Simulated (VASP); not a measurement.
# NiSO in VASP: notebook

NiSO is run at these levels: LDA, PBE, PBEsol; tasks: single point.

Program: VASP 6.6.1. These are calculated values, not measurements. Logs are shortened: lines on timing, memory, paths and dates and some standing lists are left out, and cuts for length are marked.

### Step 1. The cell of the first run

The cell holds a slab with vacuum, 3 atoms: a = 3.018 Å, b = 3.018 Å, c = 28.729 Å, α = 90.00°, β = 90.00°, γ = 120.00°.

### Step 2. Single point, LDA

INCAR

```
SYSTEM = NiSO
PREC     = Accurate       ! precision mode
ENCUT    = 520            ! plane-wave cutoff, eV
EDIFF    = 1E-6           ! SCF threshold, eV
ISMEAR   = -1             ! smearing method
SIGMA    = 0.02           ! smearing width, eV
LREAL    = .FALSE.        ! projectors in reciprocal space
LASPH    = .TRUE.         ! aspherical terms in the spheres
NELM     = 100            ! most SCF steps
ALGO     = Normal         ! electronic algorithm
ISIF     = 2              ! what is computed and relaxed
LWAVE    = .FALSE.        ! write WAVECAR
LCHARG   = .FALSE.        ! write CHGCAR
LDIPOL   = .TRUE.       
IDIPOL   = 3            
DIPOL    = 0.5 0.5 0.313
GGA      = CA             ! functional
NBANDS   = 18             ! bands
```

KPOINTS

```
regular mesh
0
G
  12 12 1
  0 0 0
```

POSCAR

```
NiSO
1.0
    3.0175698869      0.0000000000      0.0000000000
   -1.5087849435      2.6132921797      0.0000000000
    0.0000000000      0.0000000000     28.7292417592
Ni O S
1 1 1
Direct
    0.0000000000      0.0000000000      0.3172986268
    0.3333333333      0.6666666667      0.3475753560
    0.6666666667      0.3333333333      0.2749350183
```

Potentials or basis: VASP PAW LDA potentials, release 64 (Ni, O, S).

Command:

```
> cat potpaw_LDA.64/Ni/POTCAR potpaw_LDA.64/O/POTCAR potpaw_LDA.64/S/POTCAR > POTCAR
> mpirun -np 1 vasp_std > vasp.out
```

OUTCAR:

```text
SYSTEM = NiSO
   PREC = Accurate
   ENCUT = 520
   EDIFF = 1E-6
   ISMEAR = -1
   LREAL = .FALSE.
   LASPH = .TRUE.
   NELM = 100
   ISIF = 2
   GGA = CA

 ion  position               nearest neighbor table
   1  0.000  0.000  0.317-   2 1.95   2 1.95   2 1.95   3 2.13   3 2.13   3 2.13
   2  0.333  0.667  0.348-   1 1.95   1 1.95   1 1.95
   3  0.667  0.333  0.275-   1 2.13   1 2.13   1 2.13

  LATTYP: Found a hexagonal cell.
 ALAT       =     3.0175698869
 C/A-ratio  =     9.5206549760

  Lattice vectors:

 A1 = (   3.0175698869,   0.0000000000,   0.0000000000)
 A2 = (  -1.5087849435,   2.6132921797,   0.0000000000)
 A3 = (   0.0000000000,   0.0000000000,  28.7292417592)

Analysis of symmetry for initial positions (statically):
=====================================================================
 Subroutine PRICEL returns:
 Original cell was already a primitive cell.

 Routine SETGRP: Setting up the symmetry group for a
 hexagonal supercell.

 Subroutine GETGRP returns: Found  6 space group operations
 (whereof  6 operations were pure point group operations)
 out of a pool of 24 trial point group operations.

The static configuration has the point symmetry C_3v.

Analysis of symmetry for dynamics (positions and initial velocities):
=====================================================================
 Subroutine PRICEL returns:
 Original cell was already a primitive cell.

 Routine SETGRP: Setting up the symmetry group for a
 hexagonal supercell.

 Subroutine GETGRP returns: Found  6 space group operations
 (whereof  6 operations were pure point group operations)
 out of a pool of 24 trial point group operations.

The dynamic configuration has the point symmetry C_3v.

 Subroutine INISYM returns: Found  6 space group operations
 (whereof  6 operations are pure point group operations),
 and found     1 'primitive' translations

----------------------------------------------------------------------------------------

                                     Primitive cell

  volume of cell :     226.5528

  direct lattice vectors                    reciprocal lattice vectors
     3.017569887  0.000000000  0.000000000     0.331392490  0.191329544  0.000000000
    -1.508784944  2.613292180  0.000000000     0.000000000  0.382659087  0.000000000
     0.000000000  0.000000000 28.729241759     0.000000000  0.000000000  0.034807741

  length of vectors
     3.017569887  3.017569887 28.729241759     0.382659087  0.382659087  0.034807741
[... 81 lines left out ...]
   IBRION =     -1    ionic relax: 0-MD 1-quasi-New 2-CG
   NFREE  =      0    steps in history (QN), initial steepest desc. (CG)
   ISIF   =      2    stress and relaxation
   ISYM   =      2    0-nonsym 1-usesym 2-fastsym
   POTIM  = 0.5000    time-step for ionic-motion
   TEBEG  =    0.0;   TEEND  =   0.0 temperature during run
   PSTRESS=    0.0 pullay stress
   NELECT =      22.0000    total number of electrons
   NUPDOWN=      -1.0000    fix difference up-down
   EMIN   =  10.00;   EMAX   =-10.00  energy-range for DOS
   EFERMI =   0.00;   METHOD = LEGACY
   ISMEAR =    -1;   SIGMA  =   0.02  broadening in eV -4-tet -1-fermi 0-gaus
   EFERMI_NEDOS =   21; number of points for ismear=-14 and -15
   IALGO  =     38    algorithm
   IMIX   =      4    mixing-type and parameters
     AMIX     =   0.40;   BMIX     =  1.00
     AMIX_MAG =   1.60;   BMIX_MAG =  1.00
  volume/ion in A,a.u.               =      75.52       509.62
  Fermi-wavevector in a.u.,A,eV,Ry     =   0.752476  1.421973  7.703890  0.566220
  Thomas-Fermi vector in A             =   1.849695
   LORBIT       =      0    0 simple, 1 ext, 2 COOP (PROOUT), +10 PAW based schemes
   GGA     = CA    functional components
   LHFCALC =     F    Hartree Fock is set to
   AEXX    =    0.0000 exact exchange contribution
   IVDW    =     0    specifies the selected vdW correction
   LEPSILON=     F    determine dielectric tensor
   LRPA    =     F    only Hartree local field effects (RPA)
 non-spin polarized calculation
  energy-cutoff  :      520.00
  volume of cell :      226.55
 maximum number of plane-waves:      6157
 NGX is ok and might be reduce to    24
   NGX = 11   NGY = 11   NGZ =107

 number of electron      21.9999999 magnetization

 dipolmoment           0.000000      0.000000      0.114288 electrons x Angstroem

 Free energy of the ion-electron system (eV)
  ---------------------------------------------------
  ext. energy  EPLUGINS =         0.00000000
  ---------------------------------------------------
  free energy    TOTEN  =       -17.93625964 eV

  energy without entropy =      -17.93620854  energy(sigma->0) =      -17.93623409

 E-fermi :  -4.8260     XC(G=0):  -2.2768

 val. band max:       -4.9683565672   @ k =   0.1667   0.0833   0.0000
 cond. band min:      -4.7247327663   @ k =   0.3333   0.3333   0.0000
 fundamental gap:      0.2436238010
 Fermi energy:        -4.8259523860

 k-point     1 :       0.0000    0.0000    0.0000
  band No.  band energies     occupation
      1     -22.7866      2.00000
      2     -19.2891      2.00000
      3     -10.4198      2.00000
      4      -9.9451      2.00000
      5      -9.9451      2.00000
      6      -7.3504      2.00000
[... 376 lines left out ...]
      5      -9.8455      2.00000
      6      -8.4630      2.00000
[... 10 lines left out ...]
     17       7.1430      0.00000
     18       7.7525      0.00000

------------------------ aborting loop because EDIFF is reached ----------------------------------------

 vacuum level on the upper side and lower side of the slab       (xc-potential included)         1.279        -1.295

  FORCE on cell =-STRESS in cart. coord.  units (eV):
  Direction    XX          YY          ZZ          XY          YZ          ZX
  --------------------------------------------------------------------------------------
  -------------------------------------------------------------------------------------
  Total        0.0577876      0.0577876      0.0154208     -0.0000000      0.0000000      0.0000000
  in kB        0.4086727      0.4086727      0.1090556     -0.0000000      0.0000000      0.0000000
  external PRESSURE =       0.3088003 kB  Pullay stress =       0.0000000 kB

 VOLUME and BASIS-vectors are now :
 -----------------------------------------------------------------------------
  energy-cutoff  :      520.00
  volume of cell :      226.55
      direct lattice vectors                 reciprocal lattice vectors
     3.017569887  0.000000000  0.000000000     0.331392490  0.191329544  0.000000000
    -1.508784944  2.613292180  0.000000000     0.000000000  0.382659087  0.000000000
     0.000000000  0.000000000 28.729241759     0.000000000  0.000000000  0.034807741

 POSITION                                       TOTAL-FORCE (eV/Angst)
 -----------------------------------------------------------------------------------
      0.00000      0.00000      9.11575         0.000000     -0.000000      0.020146
     -0.00000      1.74219      9.98558         0.000000     -0.000000      0.006848
      1.50878      0.87110      7.89867        -0.000000      0.000000     -0.026994
 -----------------------------------------------------------------------------------
    total drift:                               -0.000000     -0.000001      0.000805

  FREE ENERGIE OF THE ION-ELECTRON SYSTEM (eV)
  ---------------------------------------------------
  free  energy   TOTEN  =       -17.9362596352 eV

  energy  without entropy=      -17.9362085424  energy(sigma->0) =      -17.93623409

 vacuum level on the upper side and lower side of the slab         3.312         0.691
```

OSZICAR:

```text
N       E                     dE             d eps       ncg     rms          rms(c)
DAV:   1     0.177216819847E+03    0.17722E+03   -0.79881E+03   684   0.924E+02
DAV:   2     0.340247064183E+01   -0.17381E+03   -0.16462E+03   942   0.226E+02
DAV:   3    -0.226915632407E+02   -0.26094E+02   -0.25694E+02   860   0.996E+01
[... 19 lines left out ...]
DAV:  23    -0.179362507703E+02   -0.28332E-05   -0.24148E-07   720   0.330E-03    0.170E-03
DAV:  24    -0.179362565173E+02   -0.57470E-05   -0.25924E-07   614   0.593E-03    0.186E-03
DAV:  25    -0.179362580464E+02   -0.15291E-05   -0.12202E-07   676   0.692E-03    0.141E-03
DAV:  26    -0.179362590472E+02   -0.10008E-05   -0.97854E-08   658   0.247E-03    0.426E-04
DAV:  27    -0.179362596352E+02   -0.58797E-06   -0.14739E-08   652   0.875E-04
   1 F= -.17936260E+02 E0= -.17936234E+02  d E =-.510928E-04
```

Run time: 62 s. Hardware: 1 thread of Intel Xeon 6975P-C (Granite Rapids), shared host; peak memory 0.31 GiB.

Results:

- Free energy: -17.9363 eV
- Largest force: 0.027 eV/Å
- Band gap on the k mesh: 0.24 eV (least direct gap 0.90 eV)

Forces in eV/Å, atoms in the order of the input:
```
Ni   0.000  0.000  0.020
O    0.000  0.000  0.007
S    0.000  0.000 -0.027
```

Levels at points of the mesh, in eV from the valence-band top:
```csv
k point,band 9,band 10,band 11,band 12,band 13,band 14
"(0.00, 0.00, 0.00)",-0.33,-0.20,-0.20,2.57,2.57,4.98
"(0.50, 0.00, 0.00)",-1.74,-1.57,-1.01,1.54,2.07,6.30
```

Caveat: the run has no spin polarisation. Spin polarisation is off, so any magnetic state and its effect on volume and gap are missing.

### Step 3. Single point, PBE

This run uses another cell than the first one.

INCAR

```
  PREC = Accurate
  ENCUT = 520
  EDIFF = 1E-6
  ISMEAR = -1
  SIGMA = 0.02
  LREAL = F
  LASPH = T
  NELM = 100
  ALGO = Normal
  ISIF = 2
  LWAVE = F
  LCHARG = T
  LDIPOL = T
  IDIPOL = 3
  DIPOL = 0.5 0.5 0.313
  GGA = PE
  LELF = T
  LVHAR = T
  LVACPOTAV = T
  NBANDS = 18
```

KPOINTS

```
regular mesh
0
Gamma
  12 12 1
```

POSCAR

```
NiSO
1.0
    3.0482173009      0.0000000000      0.0000000000
   -1.5241086505      2.6398336188      0.0000000000
    0.0000000000      0.0000000000     28.7292417592
Ni O S
1 1 1
Direct
    0.0000000000      0.0000000000      0.3174683173
    0.3333333333      0.6666666667      0.3483859045
    0.6666666667      0.3333333333      0.2739547793
```

Potentials or basis: VASP PAW PBE potentials, release 64 (Ni, O, S).

Command:

```
> cat potpaw_PBE.64/Ni/POTCAR potpaw_PBE.64/O/POTCAR potpaw_PBE.64/S/POTCAR > POTCAR
> mpirun -np 1 vasp_std > vasp.out
```

Run time: 69 s. Hardware: 1 thread of Intel Xeon 6975P-C (Granite Rapids), shared host; peak memory 0.38 GiB.

It converged, with:

```
Free energy            : -15.4613 eV
Largest force          : 0.324 eV/Å
Band gap on the k mesh : 0.31 eV (least direct gap 0.93 eV)
```

Forces in eV/Å, atoms in the order of the input:
```
Ni   0.000  0.000 -0.105
O    0.000  0.000  0.324
S    0.000  0.000 -0.218
```

Levels at points of the mesh, in eV from the valence-band top:
| k point | band 8 | band 9 | band 10 | band 11 | band 12 | band 13 | band 14 | band 15 |
| --- | --- | --- | --- | --- | --- | --- | --- | --- |
| (0.00, 0.00, 0.00) | -1.78 | -0.31 | -0.15 | -0.15 | 2.46 | 2.46 | 4.91 | 5.73 |
| (0.50, 0.00, 0.00) | -2.35 | -1.65 | -1.51 | -0.97 | 1.49 | 1.98 | 6.40 | 7.54 |

Caveat: the run has no spin polarisation. Spin polarisation is off, so any magnetic state and its effect on volume and gap are missing.

### Step 4. Single point, LDA

This run uses another cell than the first one.

INCAR

```
SYSTEM = NiSO
PREC = Accurate ; ENCUT = 520
EDIFF = 1E-6 ; ISMEAR = 0
SIGMA = 0.01 ; LREAL = .False.
LASPH = .True. ; NELM = 60
ALGO = Normal ; ISIF = 2
LWAVE = .False. ; LCHARG = .False.
LDIPOL = .True. ; IDIPOL = 3
DIPOL = 0.5 0.5 0.313 ; NBANDS = 18
```

KPOINTS

```
regular mesh
0
Gamma
  12 12 1
  0 0 0
```

POSCAR is that of step 3.

Potentials or basis: VASP PAW LDA potentials, release 64 (Ni, O, S).

Command:

```
> cat potpaw_LDA.64/Ni/POTCAR potpaw_LDA.64/O/POTCAR potpaw_LDA.64/S/POTCAR > POTCAR
> mpirun -np 1 vasp_std > vasp.out
```

Wall time 49 s (1 thread of Intel Xeon 6975P-C (Granite Rapids), shared host); peak memory 0.31 GiB.

Results (log left out):

```
Free energy            : -17.9065 eV
Largest force          : 0.644 eV/Å
Band gap on the k mesh : 0.23 eV (least direct gap 0.87 eV)
```

Forces on the atoms (eV/Å):
```
Ni   0.000  0.000 -0.172
O    0.000  0.000 -0.473
S    0.000  0.000  0.644
```

Levels at points of the mesh, in eV from the valence-band top:
```tsv
k point	band 9	band 10	band 11	band 12	band 13	band 14
(0.00, 0.00, 0.00)	-0.31	-0.18	-0.18	2.43	2.43	5.01
(0.50, 0.00, 0.00)	-1.63	-1.47	-0.97	1.44	1.94	6.25
```

Caveat: the run has no spin polarisation.

### Step 5. Single point, PBEsol

This run uses another cell than the first one.

INCAR

```
PREC = Accurate
ENCUT = 520
EDIFF = 1E-7
ISMEAR = -1
SIGMA = 0.02
LREAL = F
LASPH = T
NELM = 60
ALGO = Normal
ISIF = 2
LWAVE = F
LCHARG = F
LDIPOL = T
IDIPOL = 3
DIPOL = 0.5 0.5 0.313
GGA = PS
NBANDS = 18
```

KPOINTS

```
regular mesh
0
Gamma
  12 12 1
```

POSCAR

```
NiSO
1.0
    3.0445025582      0.0000000000      0.0000000000
   -1.5222512791      2.6366165573      0.0000000000
    0.0000000000      0.0000000000     28.7292417592
Ni O S
1 1 1
Direct
    0.0000000000      0.0000000000      0.3172239913
    0.3333333333      0.6666666667      0.3480747992
    0.6666666667      0.3333333333      0.2745102105
```

Potentials or basis: VASP PAW PBE potentials, release 64 (Ni, O, S).

Command:

```
> cat potpaw_PBE.64/Ni/POTCAR potpaw_PBE.64/O/POTCAR potpaw_PBE.64/S/POTCAR > POTCAR
> mpirun -np 1 vasp_std > vasp.out
```

OUTCAR:

```text
PREC = Accurate
   ENCUT = 520
   EDIFF = 1E-7
   ISMEAR = -1
   LREAL = F
   LASPH = T
   NELM = 60
   ISIF = 2
   GGA = PS

 ion  position               nearest neighbor table
   1  0.000  0.000  0.317-   2 1.97   2 1.97   2 1.97   3 2.14   3 2.14   3 2.14
   2  0.333  0.667  0.348-   1 1.97   1 1.97   1 1.97
   3  0.667  0.333  0.275-   1 2.14   1 2.14   1 2.14

  LATTYP: Found a hexagonal cell.
 ALAT       =     3.0445025582
 C/A-ratio  =     9.4364321297

  Lattice vectors:

 A1 = (   3.0445025582,   0.0000000000,   0.0000000000)
 A2 = (  -1.5222512791,   2.6366165573,   0.0000000000)
 A3 = (   0.0000000000,   0.0000000000,  28.7292417592)

Analysis of symmetry for initial positions (statically):
=====================================================================
 Subroutine PRICEL returns:
 Original cell was already a primitive cell.

 Routine SETGRP: Setting up the symmetry group for a
 hexagonal supercell.

 Subroutine GETGRP returns: Found  6 space group operations
 (whereof  6 operations were pure point group operations)
[... 165 lines left out ...]
 cond. band min:      -4.5141080779   @ k =   0.3333   0.3333   0.0000
 fundamental gap:      0.3004058129
 Fermi energy:        -4.6437474674

 k-point     1 :       0.0000    0.0000    0.0000
  band No.  band energies     occupation
      1     -22.6083      2.00000
      2     -19.0819      2.00000
      3     -10.1314      2.00000
      4      -9.5586      2.00000
      5      -9.5586      2.00000
      6      -7.0895      2.00000
[... 376 lines left out ...]
      5      -9.4824      2.00000
      6      -8.2029      2.00000
[... 10 lines left out ...]
     17       7.1823      0.00000
     18       7.7193      0.00000

------------------------ aborting loop because EDIFF is reached ----------------------------------------

 vacuum level on the upper side and lower side of the slab       (xc-potential included)         1.222        -1.238

  FORCE on cell =-STRESS in cart. coord.  units (eV):
  Direction    XX          YY          ZZ          XY          YZ          ZX
  --------------------------------------------------------------------------------------
  -------------------------------------------------------------------------------------
  Total        0.0556611      0.0556611      0.0054041      0.0000000      0.0000000     -0.0000000
  in kB        0.3867005      0.3867005      0.0375446      0.0000000      0.0000000     -0.0000000
  external PRESSURE =       0.2703152 kB  Pullay stress =       0.0000000 kB

 VOLUME and BASIS-vectors are now :
 -----------------------------------------------------------------------------
  energy-cutoff  :      520.00
  volume of cell :      230.61
      direct lattice vectors                 reciprocal lattice vectors
     3.044502558  0.000000000  0.000000000     0.328460883  0.189636979  0.000000000
    -1.522251279  2.636616557  0.000000000     0.000000000  0.379273959  0.000000000
     0.000000000  0.000000000 28.729241759     0.000000000  0.000000000  0.034807741

 POSITION                                       TOTAL-FORCE (eV/Angst)
 -----------------------------------------------------------------------------------
      0.00000      0.00000      9.11360         0.000000      0.000000      0.022434
     -0.00000      1.75774      9.99993        -0.000000     -0.000000      0.002860
      1.52225      0.87887      7.88647        -0.000000     -0.000000     -0.025294
 -----------------------------------------------------------------------------------
    total drift:                                0.000000     -0.000001      0.001102

  FREE ENERGIE OF THE ION-ELECTRON SYSTEM (eV)
  ---------------------------------------------------
  free  energy   TOTEN  =       -16.7773700634 eV

  energy  without entropy=      -16.7773551826  energy(sigma->0) =      -16.77736262

 vacuum level on the upper side and lower side of the slab         3.201         0.692
```

OSZICAR:

```text
N       E                     dE             d eps       ncg     rms          rms(c)
DAV:   1     0.180856004774E+03    0.18086E+03   -0.79183E+03   684   0.918E+02
DAV:   2     0.811385399358E+01   -0.17274E+03   -0.16116E+03   894   0.224E+02
DAV:   3    -0.214008810642E+02   -0.29515E+02   -0.28830E+02   870   0.103E+02
[... 23 lines left out ...]
DAV:  27    -0.167773690809E+02   -0.61446E-06   -0.30410E-08   676   0.121E-03    0.394E-04
DAV:  28    -0.167773694021E+02   -0.32121E-06   -0.89375E-09   640   0.630E-04    0.206E-04
DAV:  29    -0.167773698397E+02   -0.43765E-06   -0.88479E-09   632   0.735E-04    0.937E-05
DAV:  30    -0.167773699796E+02   -0.13985E-06   -0.21990E-09   644   0.314E-04    0.135E-04
DAV:  31    -0.167773700634E+02   -0.83856E-07   -0.17110E-09   612   0.343E-04
   1 F= -.16777370E+02 E0= -.16777363E+02  d E =-.148809E-04
```

stdout:

```text
POSCAR found type information on POSCAR NiO S
 POSCAR found :  3 types and       3 ions
 scaLAPACK will be used
 -----------------------------------------------------------------------------
|                                                                             |
|                                                                             |
|     You enforced a specific xc type in the INCAR file but a different       |
|     I HOPE YOU KNOW WHAT YOU ARE DOING!                                     |
|                                                                             |
 -----------------------------------------------------------------------------

 LDA part: xc-table for (Slater+PW92), standard interpolation
 POSCAR, INCAR and KPOINTS ok, starting setup
 FFT: planning ... GRIDC
 FFT: planning ... GRID_SOFT
 FFT: planning ... GRID
 WAVECAR not read
 entering main loop
```

Run time: 66 s. Hardware: 1 thread of Intel Xeon 6975P-C (Granite Rapids), shared host; peak memory 0.37 GiB.

Results:

```yaml
Free_energy: -16.7774 eV
Largest_force: 0.025 eV/Å
Band_gap_on_the_k_mesh: 0.30 eV (least direct gap 0.92 eV)
```

Forces on the atoms (eV/Å):
```
Ni   0.000  0.000  0.022
O    0.000  0.000  0.003
S    0.000  0.000 -0.025
```

Caveat: the PAW data sets were made with another functional, which shifts forces and pressure a little; the run has no spin polarisation. Spin polarisation is off, so any magnetic state and its effect on volume and gap are missing.

[end of part 1 of 2]
